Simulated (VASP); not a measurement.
# SiSn2Ge3 (P6/mmm) in VASP: further runs, part 2 of 2

VASP 6.6.1. Earlier steps stand in the parts before.

### Step 4. Relaxation of cell and atoms, PBE

This run uses another cell than the first one, of 23.42 Å³/atom.

File INCAR:

```
SYSTEM = SiSn2Ge3
ALGO = Normal
EDIFF = 1E-7
EDIFFG = -0.04
ENCUT = 600
GGA = PE
IBRION = 2
ISIF = 3
ISMEAR = 0
LASPH = .TRUE.
LCHARG = .FALSE.
LREAL = .FALSE.
LWAVE = .FALSE.
NELM = 80
NSW = 90
PREC = Accurate
SIGMA = 0.1
```

File KPOINTS:

```
k-points
0
G
  6 6 4
  0 0 0
```

File POSCAR:

```
SiSn2Ge3
1.0
    5.5730939980      0.0000000000      0.0000000000
   -2.7865469990      4.8264409800      0.0000000000
    0.0000000000      0.0000000000      5.2244699453
Si Sn Ge
1 2 3
Direct
    0.0000000000      0.0000000000      0.0000000000
    0.6666666667      0.3333333333      0.0000000000
    0.3333333333      0.6666666667      0.0000000000
    0.0000000000      0.5000000000      0.5000000000
    0.5000000000      0.0000000000      0.5000000000
    0.5000000000      0.5000000000      0.5000000000
```

Potentials or basis: VASP PAW PBE potentials, release 64 (Si, Sn_d, Ge_d).

Command:

```
$ cat potpaw_PBE.64/Si/POTCAR potpaw_PBE.64/Sn_d/POTCAR potpaw_PBE.64/Ge_d/POTCAR > POTCAR
$ mpirun -np 1 vasp_std > vasp.out
```

OUTCAR:

```text
SYSTEM = SiSn2Ge3
   EDIFF = 1E-7
   EDIFFG = -0.04
   ENCUT = 600
   GGA = PE
   IBRION = 2
   ISIF = 3
   ISMEAR = 0
   LASPH = .TRUE.
   LREAL = .FALSE.
   NELM = 80
   NSW = 90
   PREC = Accurate

 ion  position               nearest neighbor table
   1  0.000  0.000  0.000-   2 3.22   3 3.22   2 3.22   3 3.22   2 3.22   3 3.22
   2  0.667  0.333  0.000-   4 3.07   4 3.07   5 3.07   5 3.07   6 3.07   6 3.07   3 3.22   1 3.22
                             3 3.22   1 3.22   1 3.22   3 3.22
   3  0.333  0.667  0.000-   4 3.07   4 3.07   5 3.07   5 3.07   6 3.07   6 3.07   1 3.22   2 3.22
                             2 3.22   1 3.22   1 3.22   2 3.22
   4  0.000  0.500  0.500-   6 2.79   6 2.79   5 2.79   5 2.79   2 3.07   3 3.07   2 3.07   3 3.07

   5  0.500  0.000  0.500-   4 2.79   6 2.79   6 2.79   4 2.79   2 3.07   3 3.07   2 3.07   3 3.07

   6  0.500  0.500  0.500-   4 2.79   4 2.79   5 2.79   5 2.79   2 3.07   3 3.07   2 3.07   3 3.07

  LATTYP: Found a hexagonal cell.
 ALAT       =     5.5730939980
 C/A-ratio  =     0.9374451511

  Lattice vectors:

 A1 = (   5.5730939980,   0.0000000000,   0.0000000000)
 A2 = (  -2.7865469990,   4.8264409800,   0.0000000000)
 A3 = (   0.0000000000,   0.0000000000,   5.2244699453)

Analysis of symmetry for initial positions (statically):
=====================================================================
 Subroutine PRICEL returns:
[... 168 lines left out ...]

 number of electron      73.9999973 magnetization

 Free energy of the ion-electron system (eV)
  ---------------------------------------------------
  ext. energy  EPLUGINS =         0.00000000
  ---------------------------------------------------
  free energy    TOTEN  =       -23.53128901 eV

  energy without entropy =      -23.51637776  energy(sigma->0) =      -23.52383339

------------------------ aborting loop because EDIFF is reached ----------------------------------------

  FORCE on cell =-STRESS in cart. coord.  units (eV):
  Direction    XX          YY          ZZ          XY          YZ          ZX
  --------------------------------------------------------------------------------------
  -------------------------------------------------------------------------------------
  Total       -0.5755462     -0.5755462      3.1608213     -0.0000000      0.0000000      0.0000000
  in kB       -6.5618328     -6.5618328     36.0366922     -0.0000000      0.0000000      0.0000000
  external PRESSURE =       7.6376755 kB  Pullay stress =       0.0000000 kB
[... 227 lines left out ...]
--------------------------------------- Ionic step        7  -------------------------------------------

 number of electron      74.0000024 magnetization

 Free energy of the ion-electron system (eV)
  ---------------------------------------------------
  ext. energy  EPLUGINS =         0.00000000
  ---------------------------------------------------
  free energy    TOTEN  =       -23.61573108 eV

  energy without entropy =      -23.60088221  energy(sigma->0) =      -23.60830664

 E-fermi :   6.4352     XC(G=0): -10.2133

 val. band max:        6.4221199032   @ k =   0.3333   0.1667   0.2500
 cond. band min:       6.5160592736   @ k =   0.1667   0.1667   0.2500
 fundamental gap:      0.0939393704
 Fermi energy:         6.4352368739

 k-point     1 :       0.0000    0.0000    0.0000
  band No.  band energies     occupation
      1     -18.5010      2.00000
      2     -18.4556      2.00000
      3     -18.4556      2.00000
      4     -18.4435      2.00000
      5     -18.3930      2.00000
      6     -18.3930      2.00000
[... 1009 lines left out ...]
  FREE ENERGIE OF THE ION-ELECTRON SYSTEM (eV)
  ---------------------------------------------------
  free  energy   TOTEN  =       -23.6157310775 eV

  energy  without entropy=      -23.6008822081  energy(sigma->0) =      -23.60830664

 reached required accuracy - stopping structural energy minimisation
```

OSZICAR:

```text
N       E                     dE             d eps       ncg     rms          rms(c)
DAV:   1     0.804322102974E+03    0.80432E+03   -0.39119E+04  2096   0.404E+03
DAV:   2     0.147985231775E+03   -0.65634E+03   -0.64352E+03  1848   0.974E+02
DAV:   3    -0.100399370234E+02   -0.15803E+03   -0.15527E+03  1980   0.272E+02
[... 69 lines left out ...]
DAV:   3    -0.236157222616E+02    0.19277E-02   -0.43628E-03  2324   0.759E-01    0.471E-02
DAV:   4    -0.236157297986E+02   -0.75370E-05   -0.92588E-04  2056   0.315E-01    0.198E-02
DAV:   5    -0.236157299565E+02   -0.15792E-06   -0.26946E-05  2536   0.458E-02    0.894E-03
DAV:   6    -0.236157309271E+02   -0.97054E-06   -0.28753E-06  2044   0.165E-02    0.217E-03
DAV:   7    -0.236157310460E+02   -0.11892E-06   -0.12749E-07  1148   0.302E-03    0.721E-04
DAV:   8    -0.236157310775E+02   -0.31487E-07   -0.34681E-08   992   0.154E-03
   7 F= -.23615731E+02 E0= -.23608307E+02  d E =-.376533E-03
```

CONTCAR:

```text
SiSn2Ge3
   1.00000000000000
     5.4908159932292371   -0.0000000000000000    0.0000000000000000
    -2.7454079966146185    4.7551861376934736   -0.0000000000000000
     0.0000000000000000    0.0000000000000000    5.4475561389451723
  Si              Sn              Ge
     1     2     3
Direct
     0.0000000000000000    1.0000000000000000    0.0000000000000000
     0.6666666667000030    0.3333333332999970    1.0000000000000000
     0.3333333332999970    0.6666666667000030    0.0000000000000000
     0.0000000000000000    0.5000000000000000    0.5000000000000000
     0.5000000000000000    0.0000000000000000    0.5000000000000000
     0.5000000000000000    0.5000000000000000    0.5000000000000000

  0.00000000E+00  0.00000000E+00  0.00000000E+00
  0.00000000E+00  0.00000000E+00  0.00000000E+00
  0.00000000E+00  0.00000000E+00  0.00000000E+00
  0.00000000E+00  0.00000000E+00  0.00000000E+00
  0.00000000E+00  0.00000000E+00  0.00000000E+00
  0.00000000E+00  0.00000000E+00  0.00000000E+00
```

Wall time 7 min (1 thread of Intel Xeon 6975P-C (Granite Rapids), shared host); peak memory 0.4 GiB.

What came out:

| Property | Result |
| --- | --- |
| Free energy | -23.6157 eV |
| Relaxed volume | 23.71 Å³/atom |
| Relaxed cell | a = 5.491 Å, b = 5.491 Å, c = 5.448 Å, α = 90.00°, β = 90.00°, γ = 120.00° |
| Space group after relaxing (to 0.1 Å) | P6/mmm (No. 191) |
| Energy gained by relaxing | 14.1 meV/atom |
| Ionic steps | 7 |
| Pressure after relaxing | 0.0 GPa |
| Band gap on the k mesh | zero (bands 37 and 38 overlap by 3.07 eV) |

The path:
| step | energy change (eV) | largest force (eV/Å) | pressure (GPa) | volume (Å³) |
| --- | --- | --- | --- | --- |
| 1 | 0.0000 | 0.0000 | 0.76 | 140.53 |
| 2 | -0.0615 | 0.0000 | -0.26 | 142.77 |
| 3 | -0.0761 | 0.0000 | -0.95 | 144.92 |
| 4 | -0.0779 | 0.0000 | -0.81 | 144.36 |
| 5 | -0.0832 | 0.0000 | 0.14 | 141.91 |
| 6 | -0.0841 | 0.0000 | -0.12 | 142.57 |
| 7 | -0.0844 | 0.0000 | -0.01 | 142.23 |

Final structure:
```
Si Sn Ge
1.0
     5.49082    0.00000    0.00000
    -2.74541    4.75519    0.00000
     0.00000    0.00000    5.44756
Si Sn Ge
1 2 3
Cartesian
  -2.7454 4.7552 0.0000
  2.7454 1.5851 5.4476
  0.0000 3.1701 0.0000
  -1.3727 2.3776 2.7238
  2.7454 0.0000 2.7238
  1.3727 2.3776 2.7238
```

Levels at points of the mesh, in eV from the Fermi level:
```csv
k point,band 33,band 34,band 35,band 36,band 37,band 38,band 39,band 40,band 41,band 42
"(0.00, 0.00, 0.00)",-3.26,-3.26,-2.34,-0.96,-0.96,-0.28,-0.28,0.55,0.79,0.79
"(0.50, 0.00, 0.00)",-3.04,-2.74,-2.62,0.09,0.20,0.38,0.68,0.75,1.03,2.14
"(0.00, 0.00, 0.50)",-2.99,-2.99,-2.23,-2.23,-2.09,-2.09,-0.66,0.17,1.17,4.27
"(0.50, 0.00, 0.50)",-3.78,0.10,0.51,0.69,0.98,1.30,1.37,1.42,1.48,1.72
```

Caveat: spin-orbit coupling is left out, which moves the levels of the heavy elements.

### Step 5. Summary

| task | cell | k mesh | cutoff (eV) | gap on the mesh (eV) | pressure (GPa) | relaxed volume (Å³/atom) |
| --- | --- | --- | --- | --- | --- | --- |
| single point | a = 5.491, b = 5.491, c = 5.446 Å, angles 90.0, 90.0, 120.0°, 6 atoms | 6 × 6 × 4 | 520 | none | 0.0 | - |
| relaxation of cell and atoms | relaxed from a = 6.554, b = 6.554, c = 3.473 Å, angles 90.0, 90.0, 120.0°, 6 atoms | 3 × 3 × 6 | 600 | none | 0.0 | 23.46 |
| relaxation of cell and atoms | relaxed from a = 5.573, b = 5.573, c = 5.224 Å, angles 90.0, 90.0, 120.0°, 6 atoms | 6 × 6 × 4 | 600 | none | 0.0 | 23.71 |

Alike in all rows: level PBE; potentials or basis VASP PAW PBE potentials, release 64 (Si, Sn_d, Ge_d); no spin polarisation; smearing gaussian 0.1 eV.

Caveats: some runs use coarse meshes; spin-orbit coupling is left out, which moves the levels of the heavy elements; a cell axis changed by over 15 % at a fixed basis, so the end point is rough (at least some runs).

Absolute energies hang on the potentials; compare differences alone.

The gap in the log of VASP goes by the Fermi energy; the results here count the filled bands.